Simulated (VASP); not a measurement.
Write the native input for VASP 6.6.1 that does the following.

- Task: relaxation of cell and atoms
- Functional: PBEsol-based screened hybrid with 25 % exact exchange
- Potentials or basis: VASP PAW PBE potentials, release 64 (Hf_pv, Ge_d)
- Cutoff: 620 eV
- k mesh: 4 × 4 × 4
- Occupations: fermi-dirac, width 0.05 eV
- Spin: no spin polarisation
- Dipole correction: no
- Grid for exact exchange (PRECFOCK): Normal
- Share of exact exchange: 0.25
- Second try: timeout
- Further INCAR settings: ALGO = Normal; EDIFF = 1e-07; IBRION = 2; EDIFFG = -0.01; NSW = 60; ISIF = 3
- Screening parameter: 0.207 1/Å

The system is HfGe.

```xyz
2
Lattice="3.5008 0.0000 0.0000 0.0000 3.5008 0.0000 0.0000 0.0000 3.5008" Properties=species:S:1:pos:R:3 pbc="T T T"
Hf    0.0000    0.0000    0.0000
Ge    1.7504    1.7504    1.7504
```

The input as run:

POSCAR

```
HfGe
1.0
    3.5008378700      0.0000000000      0.0000000000
    0.0000000000      3.5008378700      0.0000000000
    0.0000000000      0.0000000000      3.5008378700
Hf Ge
1 1
Direct
    0.0000000000      0.0000000000      0.0000000000
    0.5000000000      0.5000000000      0.5000000000
```

INCAR.step1

```
  PREC = Accurate
  ENCUT = 620
  EDIFF = 1E-5
  ISMEAR = -1
  SIGMA = 0.05
  LREAL = F
  LASPH = T
  NELM = 120
  ALGO = Normal
  LWAVE = T
  LCHARG = F
  GGA = PE
  NBANDS = 19
  GGA_COMPAT = F
  IBRION = 2
  ISIF = 3
  EDIFFG = -0.005
  NELMIN = 4
  NSW = 100
  KPAR = 8
```

INCAR.step2

```
  PREC = Accurate
  ENCUT = 620
  EDIFF = 1E-7
  ISMEAR = -1
  SIGMA = 0.05
  LREAL = F
  LASPH = T
  NELM = 120
  ALGO = Normal
  ISIF = 3
  LWAVE = F
  LCHARG = F
  GGA = PS
  LHFCALC = T
  AEXX = 0.25
  HFSCREEN = 0.207
  PRECFOCK = Normal
  IBRION = 2
  NSW = 60
  EDIFFG = -0.01
  ISTART = 1
  GGA_COMPAT = F
  NELMIN = 4
  KPAR = 8
```

KPOINTS

```
Automatic mesh
0
Gamma
  4 4 4
```

Potentials or basis: VASP PAW PBE potentials, release 64 (Hf_pv, Ge_d).

Run with:

```console
$ cat potpaw_PBE.64/Hf_pv/POTCAR potpaw_PBE.64/Ge_d/POTCAR > POTCAR
$ cp INCAR.step1 INCAR
$ mpirun -np 8 vasp_std > vasp.out
$ cp INCAR.step2 INCAR
$ mpirun -np 8 vasp_std > vasp.out
```

Results of the run:

| Quantity | Value |
| --- | --- |
| Relaxed volume | 18.27 Å³/atom |
| Relaxed cell | a = 3.319 Å, b = 3.319 Å, c = 3.319 Å, α = 90.00°, β = 90.00°, γ = 90.00° |
| Space group after relaxing (to 0.1 Å) | Pm-3m (No. 221) |
| Energy gained by relaxing | 171.8 meV/atom |
| Ionic steps | 4 |
| Pressure after relaxing | 0.0 GPa |
| Band gap on the k mesh | zero (bands 12 and 13 overlap by 2.62 eV) |

Caveat: the k points lie up to 0.47 Å⁻¹ apart in the final cell, too coarse for converged energies and pressures of a metal; the PAW data sets were made with another functional, which shifts forces and pressure a little; spin-orbit coupling is left out, which moves the levels of the heavy elements.

It took 22 min on 8 MPI ranks on AMD EPYC 7R13 Processor (Zen 3), on a shared host, peak memory 0.28 GiB a rank.
